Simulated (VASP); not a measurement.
# Li33F31 (a cell with a defect) in VASP: single point with PBEsol

Aim: the single point of Li33F31 (a cell with a defect) with PBEsol.

Program: VASP 6.6.1. These are calculated values, not measurements. Logs are shortened: lines on timing, memory, paths and dates and some standing lists are left out, and cuts for length are marked.

## (1) The cell of the first run

The cell holds a defect, 64 atoms: a = 8.015 Å, b = 8.015 Å, c = 8.015 Å, α = 90.00°, β = 90.00°, γ = 90.00°.

## (2) Single point, PBEsol

INCAR

```
SYSTEM = Li33F31
  PREC = Accurate
  ENCUT = 520
  EDIFF = 1E-6
  ISMEAR = -1
  SIGMA = 0.05
  LREAL = Auto
  LASPH = .TRUE.
  NELM = 80
  ALGO = Normal
  ISIF = 2
  LWAVE = .FALSE.
  LCHARG = .FALSE.
  GGA = PS
  NBANDS = 196
  NELECT = 314.0
  ISYM = 0
```

KPOINTS

```
Automatic mesh
0
Gamma
  1 1 1
  0.25 0.25 0.25
```

POSCAR

```
Li33F31
1.0
    8.0151850000      0.0000000000      0.0000000000
    0.0000000000      8.0151850000      0.0000000000
    0.0000000000      0.0000000000      8.0151850000
F Li
31 33
Direct
    0.2490710000      0.9951700000      0.0010470000
    0.2478500000      0.9881840000      0.4999040000
    0.2501630000      0.5075410000      0.0072760000
    0.7493960000      0.0025570000      0.0001380000
    0.7504310000      0.0073130000      0.4989190000
    0.7454870000      0.5024890000      0.9957160000
    0.7516880000      0.4964140000      0.5021510000
    0.9949350000      0.2543000000      0.9983710000
    0.0812270000      0.3029670000      0.5052110000
    0.9988580000      0.7531400000      0.0003150000
    0.0031760000      0.7445310000      0.5000620000
    0.5064460000      0.2554970000      0.9985720000
    0.4694060000      0.2594560000      0.4956780000
    0.4974080000      0.7477680000      0.9973090000
    0.4971010000      0.7491180000      0.4978410000
    0.0045420000      0.0077990000      0.2575240000
    0.9956620000      0.0057400000      0.7434680000
    0.9997850000      0.5033100000      0.2503250000
    0.0098610000      0.5065020000      0.7498440000
    0.4949580000      0.0029160000      0.2519950000
    0.5027360000      0.0011200000      0.7470620000
    0.4947520000      0.5017130000      0.2565520000
    0.4475140000      0.4978680000      0.7139170000
    0.2525950000      0.2557940000      0.2270050000
    0.2525100000      0.2371860000      0.7724700000
    0.2485540000      0.7419170000      0.2575690000
    0.2451610000      0.7599220000      0.7470790000
    0.7509100000      0.2544740000      0.2575680000
    0.7484510000      0.2578230000      0.7407330000
    0.7489540000      0.7514450000      0.2521770000
    0.7464690000      0.7468090000      0.7460100000
    0.2917430000      0.3639470000      0.6054600000
    0.9965570000      0.0036680000      0.9984760000
    0.9966030000      0.9852380000      0.5011270000
    0.9921440000      0.5032630000      0.0044560000
    0.9778620000      0.5100660000      0.4947500000
    0.5019760000      0.9991000000      0.9994100000
    0.5028630000      0.9913750000      0.5006240000
    0.5002540000      0.5024660000      0.0095190000
    0.5301110000      0.5170780000      0.4890660000
    0.2493340000      0.2455740000      0.9993170000
    0.2555660000      0.1869210000      0.4289350000
    0.2487020000      0.7584940000      0.0065910000
    0.2500170000      0.7674660000      0.5005100000
    0.7516180000      0.2509810000      0.9982720000
    0.7267700000      0.2494040000      0.4991490000
    0.7478890000      0.7539240000      0.9988880000
    0.7499930000      0.7577810000      0.4993140000
    0.2485600000      0.9799280000      0.2324280000
    0.2482360000      0.0003180000      0.7541660000
    0.2455940000      0.5010650000      0.2290950000
    0.2324220000      0.5438820000      0.7972920000
    0.7506370000      0.0032060000      0.2483330000
    0.7502310000      0.0025890000      0.7507830000
    0.7513970000      0.5027370000      0.2436770000
    0.7650400000      0.5023940000      0.7524280000
    0.9989030000      0.2563740000      0.2395990000
    0.0059530000      0.2515790000      0.7536120000
    0.9957410000      0.7511380000      0.2474360000
    0.9939420000      0.7594540000      0.7526080000
    0.5036920000      0.2518760000      0.2372030000
    0.5057520000      0.2398390000      0.7648100000
    0.5019120000      0.7527090000      0.2475730000
    0.4981860000      0.7557610000      0.7489910000
```

Potentials or basis: VASP PAW PBE potentials, release 64 (F, Li_sv).

Run with:

```
$ cat potpaw_PBE.64/F/POTCAR potpaw_PBE.64/Li_sv/POTCAR > POTCAR
$ mpirun -np 1 vasp_std > vasp.out
```

OUTCAR:

```text
SYSTEM = Li33F31
   PREC = Accurate
   ENCUT = 520
   EDIFF = 1E-6
   ISMEAR = -1
   LREAL = Auto
   LASPH = .TRUE.
   NELM = 80
   ISIF = 2
   GGA = PS
   NELECT = 314.0
   ISYM = 0

 ion  position               nearest neighbor table
   1  0.249  0.995  0.001-  49 1.86  43 1.90  50 1.98  41 2.01  33 2.03  37 2.03
   2  0.248  0.988  0.500-  42 1.69  44 1.77  34 2.01  50 2.04  38 2.04  49 2.14
   3  0.250  0.508  0.007-  52 1.71  51 1.78  39 2.01  43 2.01  35 2.07  41 2.10
   4  0.749  0.003  0.000-  33 1.98  37 1.98  53 1.99  45 1.99  47 1.99  54 2.00
   5  0.750  0.007  0.499-  46 1.95  34 1.98  38 1.99  48 2.00  53 2.01  54 2.02
   6  0.745  0.502  0.996-  56 1.96  39 1.97  35 1.98  55 1.99  47 2.02  45 2.02
   7  0.752  0.496  0.502-  40 1.79  36 1.82  46 1.99  56 2.01  55 2.07  48 2.10
   8  0.995  0.254  0.998-  57 1.93  45 1.95  58 1.96  35 2.00  33 2.01  41 2.04
   9  0.081  0.303  0.505-  42 1.79  36 1.86  32 1.93  58 2.12
  10  0.999  0.753  0.000-  59 1.98  60 1.99  43 2.00  35 2.00  33 2.01  47 2.01
  11  0.003  0.745  0.500-  36 1.89  34 1.93  44 1.99  59 2.03  60 2.03  48 2.03
  12  0.506  0.255  0.999-  62 1.88  61 1.91  45 1.97  39 1.98  37 2.06  41 2.06
  13  0.469  0.259  0.496-  32 1.87  42 1.89  46 2.06  61 2.09  40 2.12  38 2.17  62 2.18
  14  0.497  0.748  0.997-  39 1.97  64 1.99  43 2.00  63 2.01  47 2.01  37 2.01
  15  0.497  0.749  0.498-  40 1.88  38 1.94  44 1.99  63 2.01  64 2.01  48 2.03
  16  0.005  0.008  0.258-  34 1.96  49 1.98  57 2.00  53 2.04  59 2.06  33 2.08
  17  0.996  0.006  0.743-  34 1.95  54 1.97  58 1.97  60 1.98  50 2.03  33 2.04
  18  1.000  0.503  0.250-  36 1.97  35 1.97  51 1.98  57 1.98  59 1.99  55 1.99
  19  0.010  0.507  0.750-  52 1.85  56 1.96  60 2.03  58 2.04  35 2.05  36 2.06
  20  0.495  0.003  0.252-  49 1.99  38 2.00  61 2.00  63 2.01  37 2.03  53 2.05
  21  0.503  0.001  0.747-  62 1.92  64 1.97  38 1.98  54 1.98  37 2.02  50 2.04
  22  0.495  0.502  0.257-  40 1.89  39 1.98  51 2.01  61 2.01  63 2.01  55 2.06
  23  0.448  0.498  0.714-  32 1.86  52 1.89  40 1.93  64 2.13  62 2.16
  24  0.253  0.256  0.227-  42 1.71  41 1.83  51 1.97  61 2.01  57 2.04  49 2.21
  25  0.253  0.237  0.772-  32 1.71  41 1.82  50 1.90  58 1.99  62 2.03
  26  0.249  0.742  0.258-  49 1.92  51 1.94  44 1.96  43 2.02  59 2.03  63 2.03
[... 31 lines left out ...]
  53  0.751  0.003  0.248-   4 1.99   5 2.01  28 2.02  30 2.02  16 2.04  20 2.05
  54  0.750  0.003  0.751-  17 1.97  21 1.98   4 2.00   5 2.02  29 2.05  31 2.05
  55  0.751  0.503  0.244-   6 1.99  18 1.99  28 1.99  30 1.99  22 2.06   7 2.07
  56  0.765  0.502  0.752-   6 1.96  19 1.96  31 1.97  29 1.97   7 2.01
  57  0.999  0.256  0.240-   8 1.93  18 1.98  28 1.99  16 2.00  24 2.04
  58  0.006  0.252  0.754-   8 1.96  17 1.97  25 1.99  19 2.04  29 2.07   9 2.12
  59  0.996  0.751  0.247-  30 1.98  10 1.98  18 1.99  11 2.03  26 2.03  16 2.06
  60  0.994  0.759  0.753-  17 1.98  10 1.99  31 1.99  27 2.01  11 2.03  19 2.03  52 2.60
  61  0.504  0.252  0.237-  12 1.91  28 1.99  20 2.00  22 2.01  24 2.01  13 2.09  42 2.57
  62  0.506  0.240  0.765-  12 1.88  21 1.92  29 1.96  25 2.03  23 2.16  13 2.18  32 2.36
  63  0.502  0.753  0.248-  30 1.98  15 2.01  20 2.01  14 2.01  22 2.01  26 2.03
  64  0.498  0.756  0.749-  21 1.97  14 1.99  31 1.99  15 2.01  27 2.03  23 2.13

IMPORTANT INFORMATION: All symmetrisations will be switched off!
[... 216 lines left out ...]
   IALGO  =     38    algorithm
   IMIX   =      4    mixing-type and parameters
     AMIX     =   0.40;   BMIX     =  1.00
     AMIX_MAG =   1.60;   BMIX_MAG =  1.00
  volume/ion in A,a.u.               =       8.05        54.29
  Fermi-wavevector in a.u.,A,eV,Ry     =   1.388261  2.623433 26.222086  1.927269
  Thomas-Fermi vector in A             =   2.512404
   LORBIT       =      0    0 simple, 1 ext, 2 COOP (PROOUT), +10 PAW based schemes
   GGA     = PS    functional components
   LHFCALC =     F    Hartree Fock is set to
   AEXX    =    0.0000 exact exchange contribution
   IVDW    =     0    specifies the selected vdW correction
   LEPSILON=     F    determine dielectric tensor
   LRPA    =     F    only Hartree local field effects (RPA)
 non-spin polarized calculation
  energy-cutoff  :      520.00
  volume of cell :      514.92
 maximum number of plane-waves:     13823
   NGX = 29   NGY = 29   NGZ = 29

 number of electron     313.9999988 magnetization

 Free energy of the ion-electron system (eV)
  ---------------------------------------------------
  ext. energy  EPLUGINS =         0.00000000
  ---------------------------------------------------
  free energy    TOTEN  =      -316.18190561 eV

  energy without entropy =     -316.18190561  energy(sigma->0) =     -316.18190561

 E-fermi :   0.3950     XC(G=0): -10.1235

 val. band max:       -0.9969650682   @ k =  -0.2500  -0.2500   0.2500
 cond. band min:       6.3072653584   @ k =   0.2500  -0.2500   0.2500
 fundamental gap:      7.3042304266
 Fermi energy:         0.3949510203

 k-point     1 :       0.2500    0.2500    0.2500
  band No.  band energies     occupation
      1     -42.2407      2.00000
      2     -41.3106      2.00000
      3     -41.2389      2.00000
      4     -41.2271      2.00000
      5     -41.2032      2.00000
      6     -41.1848      2.00000
[... 677 lines left out ...]
    168      10.3996      0.00000
    169      10.4584      0.00000
 [bands above 169 left out]

------------------------ aborting loop because EDIFF is reached ----------------------------------------

  FORCE on cell =-STRESS in cart. coord.  units (eV):
  Direction    XX          YY          ZZ          XY          YZ          ZX
  --------------------------------------------------------------------------------------
  -------------------------------------------------------------------------------------
  Total      -11.0102856     -3.5326251     -1.6626754     -0.9217255      0.5587594     -0.5878371
  in kB      -34.2585133    -10.9917661     -5.1734160     -2.8679496      1.7385804     -1.8290558
  external PRESSURE =     -16.8078985 kB  Pullay stress =       0.0000000 kB

 VOLUME and BASIS-vectors are now :
 -----------------------------------------------------------------------------
  energy-cutoff  :      520.00
  volume of cell :      514.92
      direct lattice vectors                 reciprocal lattice vectors
     8.015185000  0.000000000  0.000000000     0.124763184  0.000000000  0.000000000
     0.000000000  8.015185000  0.000000000     0.000000000  0.124763184  0.000000000
     0.000000000  0.000000000  8.015185000     0.000000000  0.000000000  0.124763184

 POSITION                                       TOTAL-FORCE (eV/Angst)
 -----------------------------------------------------------------------------------
      1.99635      7.97647      0.00839         0.000960      0.009728     -0.013848
      1.98656      7.92048      4.00682         0.001971     -0.026728      0.016419
      2.00510      4.06804      0.05832         0.004101     -0.010437      0.020418
      6.00655      0.02049      0.00111        -0.000106     -0.002716     -0.001607
      6.01484      0.05862      3.99893        -0.001086     -0.006299     -0.000357
      5.97522      4.02754      7.98085        -0.003761      0.002156      0.001343
[... 56 lines left out ...]
      4.02292      6.03310      1.98434        -0.004579      0.001281     -0.001082
      3.99305      6.05756      6.00330        -0.002865     -0.009965     -0.002976
 -----------------------------------------------------------------------------------
    total drift:                               -0.007251      0.009628      0.013528

  FREE ENERGIE OF THE ION-ELECTRON SYSTEM (eV)
  ---------------------------------------------------
  free  energy   TOTEN  =      -316.1819056116 eV

  energy  without entropy=     -316.1819056116  energy(sigma->0) =     -316.18190561
```

It took 12 min on 1 thread of Intel Xeon Platinum 8488C (Sapphire Rapids), shared host; peak memory 0.6 GiB.

What came out:

```yaml
Free_energy: -316.1819 eV
Largest_force: 0.051 eV/Å
```

Forces on the atoms (eV/Å):
```
F    0.001  0.010 -0.014
F    0.002 -0.027  0.016
F    0.004 -0.010  0.020
F    0.000 -0.003 -0.002
F   -0.001 -0.006  0.000
F   -0.004  0.002  0.001
F    0.004  0.004  0.000
F    0.005  0.002 -0.004
F   -0.030 -0.002  0.006
F    0.001 -0.004 -0.001
F    0.000  0.005  0.000
F   -0.007 -0.004  0.004
F    0.034 -0.005 -0.003
F    0.000  0.004  0.002
F    0.001  0.008  0.000
F   -0.009 -0.005 -0.007
F    0.006 -0.002  0.007
F   -0.002  0.000 -0.009
F   -0.017 -0.003  0.002
F    0.000 -0.001  0.000
F   -0.005 -0.010  0.004
F   -0.001  0.002 -0.010
F    0.039  0.020  0.021
F    0.003  0.006 -0.033
F   -0.005 -0.024  0.018
F   -0.004 -0.003 -0.004
F    0.004  0.023 -0.005
F    0.002 -0.001 -0.008
F    0.002 -0.006  0.009
F   -0.002  0.000 -0.005
F   -0.004  0.005  0.001
Li  -0.008  0.034 -0.037
Li   0.002  0.002 -0.001
Li   0.003  0.013  0.002
Li   0.006  0.001 -0.005
Li   0.021 -0.003  0.004
Li   0.001  0.001 -0.002
Li  -0.001  0.013  0.002
Li  -0.001 -0.002 -0.007
Li  -0.026 -0.015  0.000
Li  -0.001  0.003  0.002
Li   0.011  0.018  0.016
Li  -0.003 -0.008 -0.001
Li  -0.002 -0.031  0.007
Li   0.003  0.002 -0.002
Li   0.000  0.001  0.002
Li  -0.001  0.001 -0.001
Li   0.002 -0.006 -0.001
Li   0.001  0.013  0.017
Li  -0.002  0.002 -0.002
Li  -0.002 -0.007  0.042
Li  -0.006 -0.025 -0.040
Li   0.000  0.001  0.000
Li   0.000  0.004  0.001
Li  -0.002 -0.001  0.007
Li  -0.005 -0.003 -0.003
Li   0.004  0.000  0.013
Li  -0.003  0.009 -0.016
Li   0.002  0.006  0.004
Li   0.000  0.001  0.001
Li   0.000  0.002  0.012
Li  -0.002  0.010 -0.014
Li  -0.005  0.001 -0.001
Li  -0.003 -0.010 -0.003
```

Levels at points of the mesh, in eV from the Fermi level:
| k point | band 154 | band 155 | band 156 | band 157 | band 158 | band 159 | band 160 | band 161 |
| --- | --- | --- | --- | --- | --- | --- | --- | --- |
| (0.25, 0.25, 0.25) | -1.45 | -1.44 | -1.43 | -1.39 | 5.92 | 7.92 | 8.55 | 8.75 |

Caveat: the cell carries a net charge on a neutralising background, which shifts energy and pressure; the cell is charged against a uniform background, so pressure and absolute levels hang on convention; the cutoff is under 1.25 times the usual one of these potentials, so pressure, stress and relaxed cells hold a basis-set (Pulay) error; the PAW data sets were made with another functional, which shifts forces and pressure a little.
